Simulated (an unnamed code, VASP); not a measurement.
CdMo in VASP and in the unnamed code

```
Cd Mo
1.0
     3.28339    0.00000    0.00000
     0.00000    3.28339    0.00000
     0.00000    0.00000    3.28339
Cd Mo
1 1
Cartesian
  0.0000 0.0000 0.0000
  1.6417 1.6417 1.6417
```

Change from the starting cell: species swapped into the NbRu type (Pm-3m, No. 221).

Alike in both runs: functional PBE; k mesh 16 × 16 × 16; occupations gaussian, width 0.1 eV; no spin polarisation.

The unnamed code relaxed the structure, and its values are those at the end. VASP's run is a single point on that final structure, the one shown.

|  | VASP | unnamed code |
| --- | --- | --- |
| version | VASP 6.6.1 | unnamed code |
| potentials or method | VASP PAW PBE potentials, release 64 (Cd_sv_GW, Mo_sv) | scalar-relativistic, plane waves, PAW |
| plane-wave cutoff (eV) | 630 | 420 |
| valence electrons in the cell | 34 | 34 |

```tsv
	VASP	unnamed code	unnamed code less VASP
gap on the k mesh at the Fermi level (eV)	none	none	-
pressure (GPa)	0.0	0.0	+0.04
```

A gap of «none» marks a metal or a gap that the smearing closes. The functional is the same, so the differences come from potentials, cutoffs and numerics.

Run times:

- unnamed code: 19 s of wall time on 1 thread of an Intel Xeon at 2.6 GHz (Ice Lake), started by `dft run input.yaml --threads 1 --pin off --max-ram 2048MiB --backend cpu --events-out ev --progress --plain --runs-dir out`.

Each time is that of a single run on a shared host, so it is rough. The unnamed code's time covers its whole relaxation, of 4 steps. The unnamed code was a development build. These times show the scale of the cost.
